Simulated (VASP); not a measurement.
Input of a VASP 6.6.1 run:

INCAR

```
  ALGO = Normal
  DIPOL = 0.5 0.5 0.635
  EDIFF = 1E-6
  ENCUT = 400
  GGA_COMPAT = F
  IDIPOL = 3
  ISIF = 2
  ISMEAR = 0
  LASPH = T
  LCHARG = F
  LDIPOL = T
  LREAL = F
  LWAVE = F
  NBANDS = 18
  NELM = 120
  NELMDL = -8
  PREC = Accurate
  SIGMA = 0.04
```

The input KPOINTS:

```
k-points
0
Gamma
  12 12 1
```

File POSCAR:

```
TaSe2
1.0
    3.4336641887      0.0000000000      0.0000000000
   -1.7168320943      2.9736404155      0.0000000000
    0.0000000000      0.0000000000     24.9800000000
Se Ta
2 1
Direct
    0.3333333333      0.6666666667      0.5686761979
    0.3333333333      0.6666666667      0.7004729863
    0.6666666667      0.3333333333      0.6344926482
```

Potentials or basis: VASP PAW LDA potentials, release 64 (Se, Ta_pv).

Command:

```bash
$ cat potpaw_LDA.64/Se/POTCAR potpaw_LDA.64/Ta_pv/POTCAR > POTCAR
$ mpirun -np 1 vasp_std > vasp.out
```

Q: What does it give for the largest force?

A: 0.079 eV/Å.

Q: Estimate the band gap on the k mesh.

A: Zero (an odd number of electrons rules out a gap without spin polarisation).

Forces on the atoms (eV/Å):
```
Se   0.000  0.000 -0.079
Se   0.000  0.000  0.037
Ta   0.000  0.000  0.042
```

Caveat: spin-orbit coupling is left out, which moves the levels of the heavy elements.

Cost: the LDA single point behind this (3 atoms in its input) took 63 s on one MPI rank of Intel Xeon Platinum 8488C (Sapphire Rapids). The host was shared, so the time is rough.
